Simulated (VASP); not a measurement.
# Cr (Pm-3m) in VASP: a series of runs, part 2 of 2

VASP 6.6.1. Earlier steps stand in the parts before.

**3. Relaxation of cell and atoms, PBEsol**

This run uses another cell than the first one, of 13.70 Å³/atom, 1.104 times its volume.

INCAR

```
SYSTEM = Cr
PREC = Accurate
ENCUT = 600
EDIFF = 1E-6
ISMEAR = 0
SIGMA = 0.1
LREAL = .FALSE.
LASPH = .TRUE.
NELM = 80
ALGO = Normal
ISIF = 3
LWAVE = .FALSE.
LCHARG = .FALSE.
GGA = PS
IBRION = 2
NSW = 90
EDIFFG = -0.04
```

KPOINTS

```
Automatic mesh
0
G
  8 8 8
  0 0 0
```

POSCAR

```
Cr
1.0
    2.3928153992      0.0000000000      0.0000000000
    0.0000000000      2.3928153992      0.0000000000
    0.0000000000      0.0000000000      2.3928153992
Cr
1
Direct
    0.0000000000      0.0000000000      0.0000000000
```

Potentials or basis: VASP PAW PBE potentials, release 64 (Cr_pv).

The run is started by

```
$ cat potpaw_PBE.64/Cr_pv/POTCAR > POTCAR
$ mpirun -np 1 vasp_std > vasp.out
```

OUTCAR:

```text
SYSTEM = Cr
   PREC = Accurate
   ENCUT = 600
   EDIFF = 1E-6
   ISMEAR = 0
   LREAL = .FALSE.
   LASPH = .TRUE.
   NELM = 80
   ISIF = 3
   GGA = PS
   IBRION = 2
   NSW = 90
   EDIFFG = -0.04

 ion  position               nearest neighbor table
   1  0.000  0.000  0.000-

  LATTYP: Found a simple cubic cell.
 ALAT       =     2.3928153992

  Lattice vectors:

 A1 = (   2.3928153992,   0.0000000000,   0.0000000000)
 A2 = (   0.0000000000,   2.3928153992,   0.0000000000)
 A3 = (   0.0000000000,   0.0000000000,   2.3928153992)

Analysis of symmetry for initial positions (statically):
=====================================================================
 Subroutine PRICEL returns:
 Original cell was already a primitive cell.

 Routine SETGRP: Setting up the symmetry group for a
 simple cubic supercell.
[... 212 lines left out ...]
  band No.  band energies     occupation
      1     -30.5887      2.00000
      2     -30.5887      2.00000
      3     -30.5887      2.00000
      4       3.7099      2.00000
      5       7.7325      2.00000
      6       7.7325      2.00000
      7      14.5791      0.00000
      8      14.5791      0.00000
      9      14.5791      0.00000
     10      19.1865      0.00000
[... 368 lines left out ...]
--------------------------------------- Ionic step        4  -------------------------------------------

 number of electron      12.0000009 magnetization

 Free energy of the ion-electron system (eV)
  ---------------------------------------------------
  ext. energy  EPLUGINS =         0.00000000
  ---------------------------------------------------
  free energy    TOTEN  =        -9.13336816 eV

  energy without entropy =       -9.12370811  energy(sigma->0) =       -9.12853814

 E-fermi :   9.9136     XC(G=0): -13.3056

 val. band max:        9.8171023072   @ k =   0.5000   0.3750   0.1250
 cond. band min:       9.9198046529   @ k =   0.5000   0.5000   0.1250
 fundamental gap:      0.1027023456
 Fermi energy:         9.9135763735

 k-point     1 :       0.0000    0.0000    0.0000
  band No.  band energies     occupation
      1     -32.4313      2.00000
      2     -32.4313      2.00000
      3     -32.4313      2.00000
      4       2.4449      2.00000
      5       6.6160      2.00000
      6       6.6160      2.00000
      7      12.4696      0.00000
      8      12.4696      0.00000
      9      12.4696      0.00000
     10      17.4139      0.00000
[... 327 lines left out ...]
  FREE ENERGIE OF THE ION-ELECTRON SYSTEM (eV)
  ---------------------------------------------------
  free  energy   TOTEN  =        -9.1333681649 eV

  energy  without entropy=       -9.1237081113  energy(sigma->0) =       -9.12853814

 reached required accuracy - stopping structural energy minimisation
```

CONTCAR:

```text
Cr
   1.00000000000000
     2.3138765541200530    0.0000000000000000   -0.0000000000000000
     0.0000000000000000    2.3138765541200530    0.0000000000000000
    -0.0000000000000000    0.0000000000000000    2.3138765541200530
  Cr
     1
Direct
     0.0000000000000000    0.0000000000000000    0.0000000000000000

  0.00000000E+00  0.00000000E+00  0.00000000E+00
```

It took 9.3 s on 1 thread of Intel Xeon Platinum 8559C (Emerald Rapids), shared host; peak memory 0.13 GiB.

Results:

* Free energy: -9.1334 eV
* Relaxed volume: 12.39 Å³/atom
* Relaxed cell: a = 2.314 Å, b = 2.314 Å, c = 2.314 Å, α = 90.00°, β = 90.00°, γ = 90.00°
* Space group after relaxing (to 0.05 Å): Pm-3m (No. 221)
* Energy gained by relaxing: 76.4 meV/atom
* Ionic steps: 4
* Pressure after relaxing: 0.0 GPa
* Band gap on the k mesh: zero (band 6 reaches 10.99 eV, above the bottom of band 7 at 9.64 eV)

Step by step:
```
step  energy change (eV)  largest force (eV/Å)  pressure (GPa)  volume (Å³)
   1              0.0000                0.0000          -17.07        13.70
   2              0.0485                0.0000           32.14        11.00
   3             -0.0763                0.0000           -0.63        12.42
   4             -0.0764                0.0000            0.03        12.39
```

Final structure:
```
CELL_PARAMETERS angstrom
2.31388 0.00000 0.00000
0.00000 2.31388 0.00000
0.00000 0.00000 2.31388
ATOMIC_POSITIONS crystal
Cr 0.00000 0.00000 0.00000
```

Caveat: the PAW data sets were made with another functional, which shifts forces and pressure a little; the run has no spin polarisation. Spin polarisation is off, so any magnetic state and its effect on volume and gap are missing.

**4. Single point, PBEsol, collinear spin, ferromagnetic start**

This run uses another cell than the first one, of 13.70 Å³/atom, 1.104 times its volume.

INCAR

```
SYSTEM = Cr
ALGO = Normal ; EDIFF = 1E-7
ENCUT = 520 ; GGA = PS
ISIF = 2 ; ISMEAR = 0
ISPIN = 2 ; LASPH = .True.
LCHARG = .False. ; LMAXMIX = 4
LORBIT = 11 ; LREAL = .False.
LWAVE = .False. ; MAGMOM = 3
NBANDS = 16 ; NELM = 150
PREC = Accurate ; SIGMA = 0.1
```

KPOINTS

```
k-points
0
Gamma
  8 8 8
  0 0 0
```

POSCAR is that of step 3.

The run is started by

```
$ cat potpaw_PBE.64/Cr_pv/POTCAR > POTCAR
$ mpirun -np 1 vasp_std > vasp.out
```

Wall time 13 s (1 thread of Intel Xeon Platinum 8559C (Emerald Rapids), shared host); peak memory 0.13 GiB.

The run converged. Its results:

- Free energy: -9.0572 eV
- Pressure: -17.0 GPa
- Band gap on the k mesh: zero (filled and empty bands overlap)
- Net moment: 0.00 μB per cell
- Valence electrons inside the program's atomic spheres: Cr 10.95

Levels at points of the mesh, in eV from the Fermi level:
Spin up:
```tsv
k point	band 4	band 5	band 6	band 7	band 8	band 9
(0.00, 0.00, 0.00)	-7.10	-2.90	-2.90	2.22	2.22	2.22
(0.50, 0.00, 0.00)	-2.99	-2.20	-0.67	0.45	0.45	2.38
(0.50, 0.50, 0.00)	-4.13	-1.58	0.83	0.83	3.43	5.78
(0.50, 0.50, 0.50)	-2.66	-2.66	-2.66	3.53	3.53	7.42
```
Spin down:
```
           k point  band 4  band 5  band 6  band 7  band 8  band 9
(0.00, 0.00, 0.00)   -7.10   -2.90   -2.90    2.22    2.22    2.22
(0.50, 0.00, 0.00)   -2.99   -2.20   -0.67    0.45    0.45    2.38
(0.50, 0.50, 0.00)   -4.13   -1.58    0.83    0.83    3.43    5.78
(0.50, 0.50, 0.50)   -2.66   -2.66   -2.66    3.53    3.53    7.42
```

Caveat: the starting moments collapsed, and a magnetic state may lie lower; the PAW data sets were made with another functional, which shifts forces and pressure a little.

**5. Single point, PBEsol**

This run uses another cell than the first one, of 12.29 Å³/atom, 0.990 times its volume.

INCAR

```
SYSTEM = Cr
ALGO = Normal
EDIFF = 1E-6
ENCUT = 520
GGA = PS
ISIF = 2
ISMEAR = 0
LASPH = .TRUE.
LCHARG = .FALSE.
LREAL = .FALSE.
LWAVE = .FALSE.
NBANDS = 12
NELM = 100
PREC = Accurate
SIGMA = 0.1
```

KPOINTS

```
k-points
0
G
  24 24 24
  0 0 0
```

POSCAR

```
Cr
1.0
    2.3076190061      0.0000000000      0.0000000000
    0.0000000000      2.3076190061      0.0000000000
    0.0000000000      0.0000000000      2.3076190061
Cr
1
Direct
    0.0000000000      0.0000000000      0.0000000000
```

The run is started by

```
$ cat potpaw_PBE.64/Cr_pv/POTCAR > POTCAR
$ mpirun -np 1 vasp_std > vasp.out
```

It took 25 s on 1 thread of Intel Xeon Platinum 8559C (Emerald Rapids), shared host; peak memory 0.17 GiB.

Results (log left out):

| Property | Result |
| --- | --- |
| Free energy | -9.1863 eV |
| Pressure | -0.1 GPa |
| Band gap on the k mesh | zero (band 6 reaches 11.13 eV, above the bottom of band 7 at 9.34 eV) |

Levels at points of the mesh, in eV from the Fermi level:
| k point | band 4 | band 5 | band 6 | band 7 | band 8 | band 9 |
| --- | --- | --- | --- | --- | --- | --- |
| (0.00, 0.00, 0.00) | -7.53 | -3.34 | -3.34 | 2.58 | 2.58 | 2.58 |
| (0.50, 0.00, 0.00) | -3.18 | -2.53 | -0.69 | 0.50 | 0.50 | 2.77 |
| (0.50, 0.50, 0.00) | -4.84 | -1.74 | 0.95 | 0.95 | 3.99 | 6.41 |
| (0.50, 0.50, 0.50) | -3.13 | -3.13 | -3.13 | 4.10 | 4.10 | 7.53 |

Caveat: the PAW data sets were made with another functional, which shifts forces and pressure a little; the run has no spin polarisation. Spin polarisation is off, so any magnetic state and its effect on volume and gap are missing.

**6. Relaxation of cell and atoms, PBEsol**

INCAR

```
SYSTEM = Cr
PREC     = Accurate       ! precision mode
ENCUT    = 600            ! plane-wave cutoff, eV
EDIFF    = 1E-6           ! SCF threshold, eV
ISMEAR   = 0              ! smearing method
SIGMA    = 0.1            ! smearing width, eV
LREAL    = .FALSE.        ! projectors in reciprocal space
LASPH    = .TRUE.         ! aspherical terms in the spheres
NELM     = 80             ! most SCF steps
ALGO     = Normal         ! electronic algorithm
ISIF     = 3              ! what is computed and relaxed
LWAVE    = .FALSE.        ! write WAVECAR
LCHARG   = .FALSE.        ! write CHGCAR
GGA      = PS             ! functional
IBRION   = 2              ! ionic algorithm
NSW      = 100            ! ionic steps
EDIFFG   = -0.01          ! ionic threshold
```

KPOINTS

```
Automatic mesh
0
G
  24 24 24
  0 0 0
```

POSCAR

```
Cr
1.0
    2.3150681020      0.0000000000      0.0000000000
    0.0000000000      2.3150681020      0.0000000000
    0.0000000000      0.0000000000      2.3150681020
Cr
1
Direct
    0.0000000000      0.0000000000      0.0000000000
```

Potentials or basis: VASP PAW PBE potentials, release 64 (Cr_pv).

The run is started by

```
$ cat potpaw_PBE.64/Cr_pv/POTCAR > POTCAR
$ mpirun -np 1 vasp_std > vasp.out
```

Run time: 46 s. Hardware: 1 thread of Intel Xeon Platinum 8559C (Emerald Rapids), shared host; peak memory 0.18 GiB.

Results (log left out):

* Free energy: -9.1864 eV
* Relaxed volume: 12.28 Å³/atom
* Relaxed cell: a = 2.307 Å, b = 2.307 Å, c = 2.307 Å, α = 90.00°, β = 90.00°, γ = 90.00°
* Space group after relaxing (to 0.05 Å): Pm-3m (No. 221)
* Energy gained by relaxing: 0.9 meV/atom
* Ionic steps: 3
* Pressure after relaxing: 0.0 GPa
* Band gap on the k mesh: zero (band 6 reaches 11.15 eV, above the bottom of band 7 at 9.35 eV)

Step by step:
```csv
step,energy change (eV),largest force (eV/Å),pressure (GPa),volume (Å³)
1,0.0000,0.0000,-2.19,12.41
2,0.0007,0.0000,3.05,12.11
3,-0.0009,0.0000,-0.01,12.28
```

Final structure:
```yaml
crystal:
  lattice:
    - [2.30691, 0.00000, 0.00000]
    - [0.00000, 2.30691, 0.00000]
    - [0.00000, 0.00000, 2.30691]
  atoms:
    - { symbol: Cr, position: [0.00000, 0.00000, 0.00000] }
```

Levels at points of the mesh, in eV from the Fermi level:
```tsv
k point	band 2	band 3	band 4	band 5	band 6	band 7	band 8	band 9	band 10
(0.00, 0.00, 0.00)	-42.33	-42.33	-7.53	-3.35	-3.35	2.59	2.59	2.59	7.53
(0.50, 0.00, 0.00)	-42.22	-42.22	-3.18	-2.54	-0.69	0.50	0.50	2.78	7.52
(0.50, 0.50, 0.00)	-43.33	-42.12	-4.84	-1.74	0.95	0.95	3.99	6.41	6.41
(0.50, 0.50, 0.50)	-43.17	-43.17	-3.14	-3.14	-3.14	4.11	4.11	7.53	11.22
```

Caveat: the PAW data sets were made with another functional, which shifts forces and pressure a little; the run has no spin polarisation. Spin polarisation is off, so any magnetic state and its effect on volume and gap are missing.

**7. Overview**

| task | cell | k mesh | cutoff (eV) | gap on the mesh (eV) | pressure (GPa) | relaxed volume (Å³/atom) |
| --- | --- | --- | --- | --- | --- | --- |
| single point | a = 2.315 Å, 1 atom | 8 × 8 × 8 | 520 | none | 0.0 | - |
| relaxation of cell and atoms | relaxed from a = 2.393 Å, 1 atom | 8 × 8 × 8 | 600 | none | 0.0 | 12.39 |
| single point | a = 2.308 Å, 1 atom | 24 × 24 × 24 | 520 | none | -0.1 | - |
| relaxation of cell and atoms | relaxed from a = 2.315 Å, 1 atom | 24 × 24 × 24 | 600 | none | 0.0 | 12.28 |

Alike in all rows: level PBEsol; potentials or basis VASP PAW PBE potentials, release 64 (Cr_pv); no spin polarisation; smearing gaussian 0.1 eV.

Caveats: the PAW data sets were made with another functional, which shifts forces and pressure a little; the run has no spin polarisation.

Total energies depend on the potentials used, so only differences within one code and one set of settings carry meaning.
